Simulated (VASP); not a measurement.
The system is AlBSb2.

```
CELL_PARAMETERS angstrom
1.95531 1.12890 6.38600
-1.95531 1.12890 6.38600
0.00000 -2.25779 6.38600
ATOMIC_POSITIONS crystal
B 0.00000 0.00000 0.00000
Al 0.50000 0.50000 0.50000
Sb 0.37500 0.37500 0.37500
Sb 0.87500 0.87500 0.87500
```

| Item | Value |
| --- | --- |
| Program | VASP 6.6.1 |
| Task | relaxation of cell and atoms |
| Functional | PBE |
| Potentials or basis | VASP PAW PBE potentials, release 64 (B, Al, Sb) |
| Cutoff | 600 eV |
| k mesh | 8 × 8 × 8 |
| Occupations | fermi-dirac, width 0.02 eV |
| Spin | no spin polarisation |

At the start: pressure 14.8 GPa; volume 21.14 Å³/atom.

Q: How do energy, volume and symmetry change on relaxing?

A: Over 14 steps the energy falls by 275.1 meV/atom and the volume is 24.23 Å³/atom (+14.6 %); space group R3m (No. 160, to 0.05 Å).

The path:
```tsv
step	energy change (eV)	largest force (eV/Å)	pressure (GPa)	volume (Å³)
1	0.0000	3.5659	14.76	84.58
2	-0.7762	0.5262	-6.08	110.73
3	-0.9802	1.1960	-1.84	100.94
4	-0.9804	1.2271	-1.64	100.59
5	-1.0699	0.5019	-0.49	98.25
6	-1.0823	0.1596	0.27	97.06
7	-1.0976	0.1842	0.06	97.02
8	-1.0978	0.1924	0.04	97.02
9	-1.0999	0.0487	-0.10	97.11
10	-1.1000	0.0343	-0.13	97.13
11	-1.1002	0.0102	0.05	96.83
12	-1.1002	0.0130	0.02	96.89
13	-1.1002	0.0133	0.02	96.89
14	-1.1002	0.0023	0.00	96.91
```

Final structure:
```
B Al Sb
1.0
     2.02651    1.17000    6.81245
    -2.02651    1.17000    6.81245
     0.00000   -2.34001    6.81245
B Al Sb
1 1 2
Direct
  0.99883 0.99883 0.99883
  0.49851 0.49851 0.49851
  0.36653 0.36653 0.36653
  0.88613 0.88613 0.88613
```

The PBE cell relaxation behind this (4 atoms in its input) needed 11 min (wall time) on one MPI rank of Intel Xeon 6975P-C (Granite Rapids). Command: `mpirun -np 1 vasp_std > vasp.out`. The host was shared with other jobs.
